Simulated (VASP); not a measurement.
A run of VASP 6.6.1:

INCAR

```
SYSTEM = TiN
ALGO = Normal ; EDIFF = 1E-6
ENCUT = 600 ; GGA = PE
GGA_COMPAT = .False. ; ISIF = 2
ISMEAR = 0 ; IVDW = 12
LASPH = .True. ; LCHARG = .False.
LREAL = .False. ; LWAVE = .False.
NBANDS = 16 ; NELM = 120
PREC = Accurate ; SIGMA = 0.1
```

Contents of KPOINTS:

```
k-points
0
Gamma
  18 18 18
  0 0 0
```

POSCAR

```
TiN
1.0
    0.0000000000      2.1028112983      2.1028112983
    2.1028112983      0.0000000000      2.1028112983
    2.1028112983      2.1028112983      0.0000000000
Ti N
1 1
Direct
    0.0000000000      0.0000000000      0.0000000000
    0.5000000000      0.5000000000      0.5000000000
```

Potentials or basis: VASP PAW PBE potentials, release 64 (Ti_sv, N).

Launch:

```bash
$ cat potpaw_PBE.64/Ti_sv/POTCAR potpaw_PBE.64/N/POTCAR > POTCAR
$ mpirun -np 1 vasp_std > vasp.out
```

Hardware: 1 thread of Intel Xeon 8481C (shared host).

Q: How long does it take, and how much memory?

A: It took 58 s on 1 thread of Intel Xeon 8481C (shared host), peak memory 0.21 GiB. Counts: scf iterations 15, k points 195.
